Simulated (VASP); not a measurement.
# SnTe3As (P6_3/mmc) in VASP: relaxation of cell and atoms with PBE

Aim: the relaxation of cell and atoms of SnTe3As with PBE.

Everything below comes from runs of VASP 6.6.1. Logs are shortened: lines on timing, memory, paths and dates and some standing lists are left out, and cuts for length are marked.

### Step 1. The cell of the first run

The structure is hexagonal, space group P6_3/mmc (No. 194). Conventional cell: a = 7.239 Å, b = 7.239 Å, c = 6.824 Å, α = 90.00°, β = 90.00°, γ = 120.00°. Sn (site symmetry -6m2) has 12 Te at 3.62 to 3.92 Å and 6 As at 4.51 Å within 4.8 Å. Within 3.7 Å of Te (site symmetry mm2) lie 2 As at 2.82 Å and 2 Te at 3.36 Å and 2 Sn at 3.62 Å. As (site symmetry -3m) has 6 Te at 2.82 Å and 2 As at 3.41 Å within 3.7 Å.

The cell was generated, and may not be a known phase.

### Step 2. Relaxation of cell and atoms, PBE

Contents of INCAR:

```
SYSTEM = SnTe3As
PREC = Accurate ; ENCUT = 600
EDIFF = 1E-6 ; ISMEAR = 0
SIGMA = 0.1 ; LREAL = .False.
LASPH = .True. ; NELM = 100
ALGO = Fast ; ISIF = 3
LWAVE = .False. ; LCHARG = .False.
GGA = PE ; IBRION = 2
NSW = 100 ; EDIFFG = -0.01
```

Contents of KPOINTS:

```
regular mesh
0
Gamma
  6 6 6
  0 0 0
```

Contents of POSCAR:

```
SnTe3As
1.0
    7.2386857485      0.0000000000      0.0000000000
   -3.6193428743      6.2688857483      0.0000000000
    0.0000000000      0.0000000000      6.8238160201
Sn Te As
2 6 2
Direct
    0.6666666667      0.3333333333      0.2500000000
    0.3333333333      0.6666666667      0.7500000000
    0.3572369560      0.1786184780      0.7500000000
    0.6427630440      0.8213815220      0.2500000000
    0.8213815220      0.1786184780      0.7500000000
    0.1786184780      0.8213815220      0.2500000000
    0.8213815220      0.6427630440      0.7500000000
    0.1786184780      0.3572369560      0.2500000000
    0.0000000000      0.0000000000      0.5000000000
    0.0000000000      0.0000000000      0.0000000000
```

Potentials or basis: VASP PAW PBE potentials, release 64 (Sn_d, Te, As).

Run with:

```sh
> cat potpaw_PBE.64/Sn_d/POTCAR potpaw_PBE.64/Te/POTCAR potpaw_PBE.64/As/POTCAR > POTCAR
> mpirun -np 1 vasp_std > vasp.out
```

OUTCAR:

```text
SYSTEM = SnTe3As
   PREC = Accurate
   ENCUT = 600
   EDIFF = 1E-6
   ISMEAR = 0
   LREAL = .False.
   LASPH = .True.
   NELM = 100
   ISIF = 3
   GGA = PE
   IBRION = 2
   NSW = 100
   EDIFFG = -0.01

 ion  position               nearest neighbor table
   1  0.667  0.333  0.250-   8 3.62   4 3.62   6 3.62   6 3.62   8 3.62   4 3.62
   2  0.333  0.667  0.750-   7 3.62   3 3.62   5 3.62   5 3.62   7 3.62   3 3.62
   3  0.357  0.179  0.750-   9 2.82  10 2.82   5 3.36   7 3.36   2 3.62   2 3.62
   4  0.643  0.821  0.250-   9 2.82  10 2.82   6 3.36   8 3.36   1 3.62   1 3.62
   5  0.821  0.179  0.750-   9 2.82  10 2.82   3 3.36   7 3.36   2 3.62   2 3.62
   6  0.179  0.821  0.250-   9 2.82  10 2.82   4 3.36   8 3.36   1 3.62   1 3.62
   7  0.821  0.643  0.750-   9 2.82  10 2.82   3 3.36   5 3.36   2 3.62   2 3.62
   8  0.179  0.357  0.250-   9 2.82  10 2.82   4 3.36   6 3.36   1 3.62   1 3.62
   9  0.000  0.000  0.500-   3 2.82   4 2.82   5 2.82   6 2.82   7 2.82   8 2.82
  10  0.000  0.000  0.000-   3 2.82   4 2.82   5 2.82   6 2.82   7 2.82   8 2.82

  LATTYP: Found a hexagonal cell.
 ALAT       =     7.2386857485
 C/A-ratio  =     0.9426871475

  Lattice vectors:

 A1 = (   7.2386857485,   0.0000000000,   0.0000000000)
 A2 = (  -3.6193428743,   6.2688857483,   0.0000000000)
 A3 = (   0.0000000000,   0.0000000000,   6.8238160201)

Analysis of symmetry for initial positions (statically):
=====================================================================
 Subroutine PRICEL returns:
 Original cell was already a primitive cell.

 Routine SETGRP: Setting up the symmetry group for a
 hexagonal supercell.

 Subroutine GETGRP returns: Found 24 space group operations
 (whereof 12 operations were pure point group operations)
 out of a pool of 24 trial point group operations.

The static configuration has the point symmetry D_3d.
 The point group associated with its full space group is D_6h.

Analysis of symmetry for dynamics (positions and initial velocities):
=====================================================================
 Subroutine PRICEL returns:
 Original cell was already a primitive cell.

 Routine SETGRP: Setting up the symmetry group for a
 hexagonal supercell.

 Subroutine GETGRP returns: Found 24 space group operations
 (whereof 12 operations were pure point group operations)
 out of a pool of 24 trial point group operations.

The dynamic configuration has the point symmetry D_3d.
 The point group associated with its full space group is D_6h.

 Subroutine INISYM returns: Found 24 space group operations
 (whereof 12 operations are pure point group operations),
 and found     1 'primitive' translations

----------------------------------------------------------------------------------------

                                     Primitive cell

  volume of cell :     309.6545

  direct lattice vectors                    reciprocal lattice vectors
     7.238685749  0.000000000  0.000000000     0.138146624  0.079758991  0.000000000
    -3.619342874  6.268885748  0.000000000     0.000000000  0.159517981  0.000000000
     0.000000000  0.000000000  6.823816020     0.000000000  0.000000000  0.146545569

  length of vectors
     7.238685749  7.238685749  6.823816020     0.159517981  0.159517981  0.146545569

  position of ions in fractional coordinates (direct lattice)
     0.666666667  0.333333333  0.250000000
     0.333333333  0.666666667  0.750000000
     0.357236956  0.178618478  0.750000000
     0.642763044  0.821381522  0.250000000
     0.821381522  0.178618478  0.750000000
     0.178618478  0.821381522  0.250000000
     0.821381522  0.642763044  0.750000000
     0.178618478  0.357236956  0.250000000
     0.000000000  0.000000000  0.500000000
     0.000000000  0.000000000  0.000000000

  ion indices of the primitive-cell ions
   primitive index   ion index
                 1           1
                 2           2
                 3           3
                 4           4
                 5           5
                 6           6
                 7           7
                 8           8
                 9           9
                10          10

----------------------------------------------------------------------------------------

 KPOINTS: regular mesh

Automatic generation of k-mesh.
 Grid dimensions read from file:
 generate k-points for:    6    6    6

 Generating k-lattice:

  Cartesian coordinates                     Fractional coordinates (reciprocal lattice)
     0.023024437  0.013293165  0.000000000     0.166666667  0.000000000  0.000000000
     0.000000000  0.026586330  0.000000000     0.000000000  0.166666667  0.000000000
     0.000000000  0.000000000  0.024424261     0.000000000  0.000000000  0.166666667

  Length of vectors
     0.026586330  0.026586330  0.024424261

  Shift w.r.t. Gamma in fractional coordinates (k-lattice)
     0.000000000  0.000000000  0.000000000

 Subroutine IBZKPT returns following result:
 ===========================================

 Found     28 irreducible k-points:

 Following reciprocal coordinates:
            Coordinates               Weight
  0.000000  0.000000  0.000000      1.000000
  0.166667  0.000000  0.000000      6.000000
  0.333333  0.000000  0.000000      6.000000
  0.500000  0.000000  0.000000      3.000000
  0.166667  0.166667  0.000000      6.000000
  0.333333  0.166667  0.000000     12.000000
[... 16 lines left out ...]
  0.166667  0.000000  0.500000      6.000000
  0.333333  0.000000  0.500000      6.000000
 [... further k-points ...]
   k-points           NKPTS =     28   k-points in BZ     NKDIM =     28   number of bands    NBANDS=     44
   number of dos      NEDOS =    301   number of ions     NIONS =     10
   total plane-waves  NPLWV = 201600
   dimension x,y,z NGX =    60 NGY =   60 NGZ =   56
   dimension x,y,z NGXF=   120 NGYF=  120 NGZF=  112
   ions per type =               2   6   2
   NGX,Y,Z   is equivalent  to a cutoff of  13.78, 13.78, 13.64 a.u.
   NGXF,Y,Z  is equivalent  to a cutoff of  27.56, 27.56, 27.29 a.u.
 SYSTEM =  SnTe3As
   PREC   = accura    normal or accurate (medium, high low for compatibility)
   ISTART =      0    job   : 0-new  1-cont  2-samecut
   ICHARG =      2    charge: 1-file 2-atom 10-const
   ISPIN  =      1    spin polarized calculation?
   LNONCOLLINEAR =      F non collinear calculations
   LSORBIT =      F    spin-orbit coupling
   LASPH  =      T    aspherical Exc in radial PAW
   ENCUT  =  600.0 eV  44.10 Ry    6.64 a.u.  14.46 14.46 13.63*2*pi/ulx,y,z
   NELM   =    100;   NELMIN=  2; NELMDL= -5     # of ELM steps
   EDIFF  = 0.1E-05   stopping-criterion for ELM
   LREAL  =      F    real-space projection
   EDIFFG = -.1E-01   stopping-criterion for IOM
   NSW    =    100    number of steps for IOM
   IBRION =      2    ionic relax: 0-MD 1-quasi-New 2-CG
   NFREE  =      1    steps in history (QN), initial steepest desc. (CG)
   ISIF   =      3    stress and relaxation
   ISYM   =      2    0-nonsym 1-usesym 2-fastsym
   POTIM  = 0.5000    time-step for ionic-motion
   TEBEG  =    0.0;   TEEND  =   0.0 temperature during run
   PSTRESS=    0.0 pullay stress
   NELECT =      74.0000    total number of electrons
   NUPDOWN=      -1.0000    fix difference up-down
   EMIN   =  10.00;   EMAX   =-10.00  energy-range for DOS
   EFERMI =   0.00;   METHOD = LEGACY
   ISMEAR =     0;   SIGMA  =   0.10  broadening in eV -4-tet -1-fermi 0-gaus
   EFERMI_NEDOS =   21; number of points for ismear=-14 and -15
   IALGO  =     68    algorithm
   IMIX   =      4    mixing-type and parameters
     AMIX     =   0.40;   BMIX     =  1.00
     AMIX_MAG =   1.60;   BMIX_MAG =  1.00
  volume/ion in A,a.u.               =      30.97       208.97
  Fermi-wavevector in a.u.,A,eV,Ry     =   1.015920  1.919811 14.042490  1.032094
  Thomas-Fermi vector in A             =   2.149234
   LORBIT       =      0    0 simple, 1 ext, 2 COOP (PROOUT), +10 PAW based schemes
   GGA     = PE    functional components
   LHFCALC =     F    Hartree Fock is set to
   AEXX    =    0.0000 exact exchange contribution
   IVDW    =     0    specifies the selected vdW correction
   LEPSILON=     F    determine dielectric tensor
   LRPA    =     F    only Hartree local field effects (RPA)
 conjugate gradient relaxation of ions
 non-spin polarized calculation
 RMM-DIIS sequential band-by-band and
 Gauss-broadening in eV      SIGMA  =   0.10
  energy-cutoff  :      600.00
  volume of cell :      309.65
 maximum number of plane-waves:     10363
 NGX is ok and might be reduce to    60

--------------------------------------- Ionic step        1  -------------------------------------------

 number of electron      73.9999989 magnetization

 Free energy of the ion-electron system (eV)
  ---------------------------------------------------
  ext. energy  EPLUGINS =         0.00000000
  ---------------------------------------------------
  free energy    TOTEN  =       -34.17096724 eV

  energy without entropy =      -34.14436642  energy(sigma->0) =      -34.15766683

------------------------ aborting loop because EDIFF is reached ----------------------------------------

  FORCE on cell =-STRESS in cart. coord.  units (eV):
  Direction    XX          YY          ZZ          XY          YZ          ZX
  --------------------------------------------------------------------------------------
  -------------------------------------------------------------------------------------
  Total        0.6060602      0.6060602     -1.9142427     -0.0000000     -0.0000000     -0.0000000
  in kB        3.1358046      3.1358046     -9.9044462     -0.0000000     -0.0000000     -0.0000000
  external PRESSURE =      -1.2109457 kB  Pullay stress =       0.0000000 kB
[... 249 lines left out ...]
  energy  without entropy=      -34.1839787605  energy(sigma->0) =      -34.19591670

--------------------------------------- Ionic step        7  -------------------------------------------

 number of electron      73.9999990 magnetization

 Free energy of the ion-electron system (eV)
  ---------------------------------------------------
  ext. energy  EPLUGINS =         0.00000000
  ---------------------------------------------------
  free energy    TOTEN  =       -34.20788049 eV

  energy without entropy =      -34.18403267  energy(sigma->0) =      -34.19595658

 E-fermi :   5.9689     XC(G=0):  -9.4313

 val. band max:        5.9299271661   @ k =   0.1667   0.0000   0.1667
 cond. band min:       5.9703542313   @ k =   0.3333   0.0000   0.3333
 fundamental gap:      0.0404270652
 Fermi energy:         5.9688830155

 k-point     1 :       0.0000    0.0000    0.0000
  band No.  band energies     occupation
      1     -16.1975      2.00000
      2     -16.1967      2.00000
      3     -16.1873      2.00000
      4     -16.1873      2.00000
      5     -16.1867      2.00000
      6     -16.1867      2.00000
[... 1117 lines left out ...]
     43       7.9741      0.00000
     44       7.9741      0.00000

 [... further k-points ...]

------------------------ aborting loop because EDIFF is reached ----------------------------------------

  FORCE on cell =-STRESS in cart. coord.  units (eV):
  Direction    XX          YY          ZZ          XY          YZ          ZX
  --------------------------------------------------------------------------------------
  -------------------------------------------------------------------------------------
  Total       -0.0577127     -0.0577127     -0.0593937      0.0000000     -0.0000000      0.0000000
  in kB       -0.3023142     -0.3023142     -0.3111201      0.0000000     -0.0000000      0.0000000
  external PRESSURE =      -0.3052495 kB  Pullay stress =       0.0000000 kB
[... 25 lines left out ...]
  FREE ENERGIE OF THE ION-ELECTRON SYSTEM (eV)
  ---------------------------------------------------
  free  energy   TOTEN  =       -34.2078804919 eV

  energy  without entropy=      -34.1840326659  energy(sigma->0) =      -34.19595658

 reached required accuracy - stopping structural energy minimisation
```

It took 75 min on 1 thread of Oxide Virtual Turin-like, shared host; peak memory 0.76 GiB.

Results:

```yaml
Free_energy: -34.2079 eV
Relaxed_volume: 30.59 Å³/atom
Relaxed_cell: a = 7.295 Å, b = 7.295 Å, c = 6.636 Å, α = 90.00°, β = 90.00°, γ = 120.00°
Space_group_after_relaxing_to_0.1_Å: P6_3/mmc (No. 194)
Energy_gained_by_relaxing: 3.7 meV/atom
Ionic_steps: 7
Pressure_after_relaxing: 0.0 GPa
Largest_force_after_relaxing: 0.007 eV/Å
Band_gap_on_the_k_mesh: zero (bands 37 and 38 overlap by 1.16 eV)
```

Forces on the atoms (eV/Å):
```
Sn   0.000  0.000  0.000
Sn   0.000  0.000  0.000
Te  -0.006 -0.003  0.000
Te   0.006  0.003  0.000
Te   0.006 -0.003  0.000
Te  -0.006  0.003  0.000
Te   0.000  0.007  0.000
Te   0.000 -0.007  0.000
As   0.000  0.000  0.000
As   0.000  0.000  0.000
```

Step by step:
| step | energy change (eV) | largest force (eV/Å) | pressure (GPa) | volume (Å³) |
| --- | --- | --- | --- | --- |
| 1 | 0.0000 | 0.1031 | -0.12 | 309.65 |
| 2 | -0.0202 | 0.0751 | -0.12 | 308.59 |
| 3 | -0.0363 | 0.0353 | -0.06 | 306.41 |
| 4 | -0.0363 | 0.0344 | -0.05 | 306.35 |
| 5 | -0.0368 | 0.0175 | 0.01 | 305.71 |
| 6 | -0.0369 | 0.0103 | 0.04 | 305.45 |
| 7 | -0.0369 | 0.0069 | -0.03 | 305.86 |

Final structure:
```
CELL_PARAMETERS angstrom
7.29548 0.00000 0.00000
-3.64774 6.31807 0.00000
0.00000 0.00000 6.63567
ATOMIC_POSITIONS crystal
Sn 0.66667 0.33333 0.25000
Sn 0.33333 0.66667 0.75000
Te 0.36042 0.18021 0.75000
Te 0.63958 0.81979 0.25000
Te 0.81979 0.18021 0.75000
Te 0.18021 0.81979 0.25000
Te 0.81979 0.63958 0.75000
Te 0.18021 0.36042 0.25000
As 0.00000 0.00000 0.50000
As 0.00000 0.00000 0.00000
```

Caveat: spin-orbit coupling is left out, which moves the levels of the heavy elements.

The gap in the log of VASP goes by the Fermi energy; the results here count the filled bands.